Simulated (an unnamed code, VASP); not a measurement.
# Two plane-wave programs on CaTlBr3

POSCAR

```
CaTlBr3
1.0
    5.5741667912      0.0000000000      0.0000000000
    0.0000000000      5.5741667912      0.0000000000
    0.0000000000      0.0000000000      5.5741667912
Tl Ca Br
1 1 3
Direct
    0.0000000000      0.0000000000      0.0000000000
    0.5000000000      0.5000000000      0.5000000000
    0.5000000000      0.5000000000      0.0000000000
    0.5000000000      0.0000000000      0.5000000000
    0.0000000000      0.5000000000      0.5000000000
```

File INCAR.step1:

```
SYSTEM = CaTlBr3
ALGO     = Normal         ! electronic algorithm
EDIFF    = 1E-5           ! SCF threshold, eV
ENCUT    = 550            ! plane-wave cutoff, eV
GGA      = PE             ! functional
GGA_COMPAT= .False.      
ISMEAR   = 0              ! smearing method
LASPH    = .True.         ! aspherical terms in the spheres
LCHARG   = .False.        ! write CHGCAR
LREAL    = .False.        ! projectors in reciprocal space
LWAVE    = .True.         ! write WAVECAR
NBANDS   = 30             ! bands
NELM     = 120            ! most SCF steps
PREC     = Accurate       ! precision mode
SIGMA    = 0.01           ! smearing width, eV
```

Contents of INCAR.step2:

```
SYSTEM = CaTlBr3
ALGO     = Normal         ! electronic algorithm
EDIFF    = 1E-6           ! SCF threshold, eV
ENCUT    = 550            ! plane-wave cutoff, eV
GGA_COMPAT= .False.      
ISIF     = 2              ! what is computed and relaxed
ISMEAR   = 0              ! smearing method
ISTART   = 1            
LASPH    = .True.         ! aspherical terms in the spheres
LCHARG   = .False.        ! write CHGCAR
LMIXTAU  = .True.       
LREAL    = .False.        ! projectors in reciprocal space
LWAVE    = .False.        ! write WAVECAR
METAGGA  = R2SCAN         ! meta-GGA
NBANDS   = 30             ! bands
NELM     = 120            ! most SCF steps
PREC     = Accurate       ! precision mode
SIGMA    = 0.01           ! smearing width, eV
```

Contents of KPOINTS:

```
k-points
0
Gamma
  4 4 4
  0 0 0
```

Input for the unnamed code:

```yaml
crystal:
  lattice:
    - [5.5741667912, 0.0, 0.0]
    - [0.0, 5.5741667912, 0.0]
    - [0.0, 0.0, 5.5741667912]
  atoms:
    - { symbol: Tl, position: [0.0, 0.0, 0.0] }
    - { symbol: Ca, position: [0.5, 0.5, 0.5] }
    - { symbol: Br, position: [0.5, 0.5, 0.0] }
    - { symbol: Br, position: [0.5, 0.0, 0.5] }
    - { symbol: Br, position: [0.0, 0.5, 0.5] }
kpoints:
  mp_grid: { grid: [4, 4, 4] }
hamiltonian:
  xc: r2scan
scf:
  occupations: { method: fixed }
  n_extra_bands: 5
output:
  forces: true
  stress: true
  eigenvalues: true
```

Alike in both runs: task single point; functional r2SCAN; k mesh 4 × 4 × 4; no spin polarisation.

```csv
,VASP,unnamed code
version,VASP 6.6.1,unnamed code
potentials or method,"VASP PAW PBE potentials, release 64 (Tl_d, Ca_sv, Br)","plane waves, PAW"
plane-wave cutoff (eV),550,500
occupations,"gaussian, width 0.01 eV",fixed
valence electrons in the cell,44,44
```

VASP gave:

```
gap on the k mesh at the Fermi level (eV) : 3.76
pressure (GPa)                            : 0.9
```

Problem. Estimate the unnamed code's values.

Solution. gap on the k mesh at the Fermi level (eV): 3.76; pressure (GPa): 0.8.

VASP's potentials were made for PBE, not for r2SCAN.

Neither program's run includes spin-orbit coupling.

Time and hardware:

|  | unnamed code | VASP |
| --- | --- | --- |
| wall time | 4.4 s | not given |
| run on | 2 threads | 1 core |
| processor | Arm Neoverse V2 | Intel Xeon 8481C |
| launch command | `dft run input.yaml --threads 2 --pin off --max-ram 3686MiB --backend cpu --events-out ev --progress --plain --runs-dir out` | `mpirun -np 1 vasp_std > vasp.out` |

Each run was timed once on a host shared with other jobs, which can slow it. A run may also have computed things that aren't shown. The unnamed code was a development build. These times show the scale of the cost.
